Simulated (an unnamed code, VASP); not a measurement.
# Two plane-wave programs on LaPSe4

Contents of INCAR:

```
SYSTEM = LaPSe4
  PREC = Accurate
  ENCUT = 500
  EDIFF = 1E-7
  ISMEAR = 0
  SIGMA = 0.02
  LREAL = .False.
  LASPH = .True.
  NELM = 200
  ALGO = Normal
  ISIF = 3
  LWAVE = .False.
  LCHARG = .False.
  GGA = PE
  IBRION = 2
  NSW = 100
  EDIFFG = -0.01
  GGA_COMPAT = .False.
  NELMIN = 4
  LMAXMIX = 6
```

The input KPOINTS:

```
regular mesh
0
Gamma
  6 6 6
  0 0 0
```

Contents of POSCAR:

```
LaPSe4
1.0
   -3.4185290853      3.4185290853      3.6844332758
    3.4185290853     -3.4185290853      3.6844332758
    3.4185290853      3.4185290853     -3.6844332758
La P Se
1 1 4
Direct
    0.0000000000      0.0000000000      0.0000000000
    0.2500000000      0.7500000000      0.5000000000
    0.3568831713      0.4603662271      0.6076025300
    0.5396337729      0.1472363029      0.8965169442
    0.8527636971      0.7492806413      0.3923974700
    0.2507193587      0.6431168287      0.1034830558
```

Input for the unnamed code:

```yaml
crystal:
  lattice:
    - [-3.4185290853, 3.4185290853, 3.6844332758]
    - [3.4185290853, -3.4185290853, 3.6844332758]
    - [3.4185290853, 3.4185290853, -3.6844332758]
  atoms:
    - { symbol: La, position: [0.0, 0.0, 0.0] }
    - { symbol: P, position: [0.25, 0.75, 0.5] }
    - { symbol: Se, position: [0.3568831713, 0.4603662271, 0.60760253] }
    - { symbol: Se, position: [0.5396337729, 0.1472363029, 0.8965169442] }
    - { symbol: Se, position: [0.8527636971, 0.7492806413, 0.39239747] }
    - { symbol: Se, position: [0.2507193587, 0.6431168287, 0.1034830558] }
basis:
  ecutwfc: 420
kpoints:
  mp_grid: { grid: [6, 6, 6] }
hamiltonian:
  xc: pbe
scf:
  occupations: { method: gaussian, width: 0.02 }
output:
  forces: true
  stress: true
  eigenvalues: true
relax:
  adjacent_minimum: "off"
  f_tol: 0.01
  max_steps: 80
  cell: { stress_tol: 0.05 }
```

Change from the starting cell: species swapped into the InPS4 type (I-4, No. 82).

Alike in both runs: task relaxation of cell and atoms; functional PBE; k mesh 6 × 6 × 6; occupations gaussian, width 0.02 eV; no spin polarisation.

```csv
,VASP,unnamed code
version,VASP 6.6.1,unnamed code
potentials or method,"VASP PAW PBE potentials, release 64 (La, P, Se), cutoff 500 eV","scalar-relativistic, plane waves, PAW"
valence electrons in the cell,40,80
```

VASP gave:

| Item | Value |
| --- | --- |
| gap on the k mesh at the Fermi level, each at its own relaxed structure (eV) | 0.86 |
| relaxed volume (Å³/atom) | 28.42 |
| relaxed cell length with the largest relative difference (Å) | 6.055 |

Question: What did the unnamed code give for the same quantities?

Answer: gap on the k mesh at the Fermi level, each at its own relaxed structure (eV): 0.89; relaxed volume (Å³/atom): 28.50; relaxed cell length with the largest relative difference (Å): 6.060.

VASP's potentials hold 40 valence electrons a cell and the unnamed code's 80, so a difference there can come from the potentials and not from the codes.

Spin-orbit coupling is off throughout.

How long it took:

|  | unnamed code | VASP |
| --- | --- | --- |
| wall time | 268 s | not given |
| run on | 1 thread | 1 core |
| processor | Intel Xeon at 2.5 GHz (Skylake/Cascade Lake) | Intel Xeon 8259CL |
| launch command | `dft run input.yaml --threads 1 --pin off --max-ram 2560MiB --backend cpu --events-out ev --progress --plain --runs-dir out` | `mpirun -np 1 vasp_std > vasp.out` |

Each time is that of a single run on a host shared with other jobs, which can slow it. The unnamed code's time covers its whole relaxation, of 5 steps. The unnamed code was a development build.
